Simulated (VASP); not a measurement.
Here is a VASP 6.6.1 calculation.

File INCAR:

```
ALGO = Normal ; EDIFF = 1E-6
ENCUT = 600 ; GGA = PS
GGA_COMPAT = F ; ISIF = 2
ISMEAR = 0 ; LASPH = T
LCHARG = F ; LREAL = F
LWAVE = F ; NBANDS = 17
NELM = 120 ; PREC = Accurate
SIGMA = 0.1
```

File KPOINTS:

```
k-points
0
Gamma
  8 8 8
```

POSCAR

```
ZnC2
1.0
   -1.6795373205      1.6795373205      2.7803697618
    1.6795373205     -1.6795373205      2.7803697618
    1.6795373205      1.6795373205     -2.7803697618
Zn C
1 2
Direct
    0.0000000000      0.0000000000      0.0000000000
    0.5978927200      0.5978927200      0.0000000000
    0.4021072800      0.4021072800      0.0000000000
```

Potentials or basis: VASP PAW PBE potentials, release 64 (Zn, C).

Launch:

```bash
$ cat potpaw_PBE.64/Zn/POTCAR potpaw_PBE.64/C/POTCAR > POTCAR
$ mpirun -np 1 vasp_std > vasp.out
```

Question: Predict the band gap on the k mesh.

Answer: 0.71 eV (least direct gap 1.03 eV).

Question: Predict the largest force.

Answer: 23.600 eV/Å.

Stress tensor (GPa, compression positive):
```
 10.15   0.00   0.00
  0.00  10.15   0.00
  0.00   0.00 102.38
```

Caveat: the stress differs along the axes, from 10 to 102 GPa; the PAW data sets were made with another functional, which shifts forces and pressure a little. A k mesh can miss the band edges.

Time and hardware: the PBEsol single point behind this (3 atoms in its input) took 63 s of wall time on one MPI rank of Intel Xeon (Emerald Rapids). The host was shared with other jobs.
